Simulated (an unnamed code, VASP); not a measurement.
**AlGa3N4: VASP beside the unnamed code**

INCAR

```
PREC = Accurate ; ENCUT = 520
EDIFF = 1E-6 ; ISMEAR = 0
SIGMA = 0.05 ; LREAL = F
LASPH = T ; NELM = 100
ALGO = Normal ; ISIF = 2
LWAVE = F ; LCHARG = T
GGA = CA ; LELF = T
LVHAR = T ; NBANDS = 41
```

The input KPOINTS:

```
regular mesh
0
Gamma
  6 6 6
```

Contents of POSCAR:

```
AlGa3N4
1.0
    4.4716853600      0.0000000000      0.0000000000
    0.0000000000      4.4716853600      0.0000000000
    0.0000000000      0.0000000000      4.4716853600
Al Ga N
1 3 4
Direct
    0.0000000000      0.0000000000      0.0000000000
    0.5000000000      0.5000000000      0.0195675664
    0.5000000000      0.0000000000      0.5000000000
    0.0000000000      0.5000000000      0.5000000000
    0.7557144200      0.7557144200      0.2442855800
    0.7557144200      0.2442855800      0.7557144200
    0.2442855800      0.7557144200      0.7557144200
    0.2442855800      0.2442855800      0.2442855800
```

Input for the unnamed code:

```yaml
crystal:
  lattice:
    - [4.47168536, 0.0, 0.0]
    - [0.0, 4.47168536, 0.0]
    - [0.0, 0.0, 4.47168536]
  atoms:
    - { symbol: Al, position: [0.0, 0.0, 0.0] }
    - { symbol: Ga, position: [0.5, 0.5, 0.0195675664] }
    - { symbol: Ga, position: [0.5, 0.0, 0.5] }
    - { symbol: Ga, position: [0.0, 0.5, 0.5] }
    - { symbol: "N", position: [0.75571442, 0.75571442, 0.24428558] }
    - { symbol: "N", position: [0.75571442, 0.24428558, 0.75571442] }
    - { symbol: "N", position: [0.24428558, 0.75571442, 0.75571442] }
    - { symbol: "N", position: [0.24428558, 0.24428558, 0.24428558] }
basis:
  ecutwfc: 420
kpoints:
  mp_grid: { grid: [6, 6, 6] }
hamiltonian:
  xc: lda
scf:
  occupations: { method: gaussian, width: 0.05 }
output:
  forces: true
  stress: true
  eigenvalues: true
```

Alike in both runs: task single point; functional LDA; k mesh 6 × 6 × 6; occupations gaussian, width 0.05 eV; no spin polarisation.

```csv
,VASP,unnamed code
version,VASP 6.6.1,unnamed code
potentials or method,"VASP PAW LDA potentials, release 64 (Al, Ga_d, N)","scalar-relativistic, plane waves, PAW"
plane-wave cutoff (eV),520,420
valence electrons in the cell,62,62
```

```tsv
	VASP	unnamed code	unnamed code less VASP
gap on the k mesh at the Fermi level (eV)	2.30	2.29	-0.014
least direct gap on the mesh (eV)	2.30	2.29	-0.014
pressure (GPa)	-4.7	-5.6	-0.92
traceless stress, the component that is largest in VASP (GPa)	1.13	1.07	-0.061
rms of the force components (eV/Å)	0.360	0.356	-0.0044
```

LDA's correlation is that of Perdew and Zunger in VASP and of Perdew and Wang (1992) in the unnamed code. Atom by atom the forces differ by 0.013 eV/Å (rms over components).

How long it took:

- unnamed code: 18 s of wall time on 2 threads of an AMD EPYC 7R43 (Zen 3), started by `dft run input.yaml --threads 2 --pin off --max-ram 5120MiB --backend cpu --events-out ev --progress --plain --runs-dir out`.

Each run was timed once on a shared host, so it is rough. A time includes anything else that the run computed. The unnamed code was a development build. These times show the scale of the cost.
